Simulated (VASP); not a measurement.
# Ca: single point with PBE

The system is Ca.

```xyz
6
Lattice="-3.6104 3.6104 5.0779 3.6104 -3.6104 5.0779 3.6104 3.6104 -5.0779" Properties=species:S:1:pos:R:3 pbc="T T T"
Ca    0.0000    0.0000    0.0000
Ca    0.0000    3.6104    2.5390
Ca    3.6104    1.8052    1.2695
Ca    1.8052    3.6104   -1.2695
Ca    1.8052    0.0000    3.8084
Ca    0.0000    1.8052    6.3474
```

The cell was generated, and may not be a known phase.

```json
{
 "Program": "VASP 6.6.1",
 "Task": "single point",
 "Functional": "PBE",
 "Potentials or basis": "VASP PAW PBE potentials, release 64 (Ca_sv)",
 "Cutoff": "520 eV",
 "k mesh": "8 × 8 × 8",
 "Occupations": "gaussian, width 0.1 eV",
 "Spin": "no spin polarisation"
}
```

```json
{
 "Pressure": "0.0 GPa",
 "Band gap on the k mesh": "zero (bands 30 and 31 overlap by 0.22 eV)"
}
```

Levels at points of the mesh, in eV from the Fermi level:
```csv
k point,band 27,band 28,band 29,band 30,band 31,band 32,band 33,band 34
"(0.00, 0.00, 0.00)",-0.41,-0.41,-0.41,0.13,0.13,0.14,0.14,0.14
"(0.50, 0.00, 0.00)",-0.68,-0.62,-0.61,-0.26,-0.09,-0.07,0.32,0.85
"(0.50, 0.50, 0.00)",-1.27,-1.27,-0.98,-0.98,0.62,0.62,0.63,0.63
"(0.50, 0.50, 0.50)",-1.28,-1.28,-1.00,-1.00,0.62,0.62,0.63,0.63
```

It took 9.2 min on 1 thread of Intel(R) Xeon(R) Platinum 8488C (Sapphire Rapids), on a shared host, peak memory 0.68 GiB.
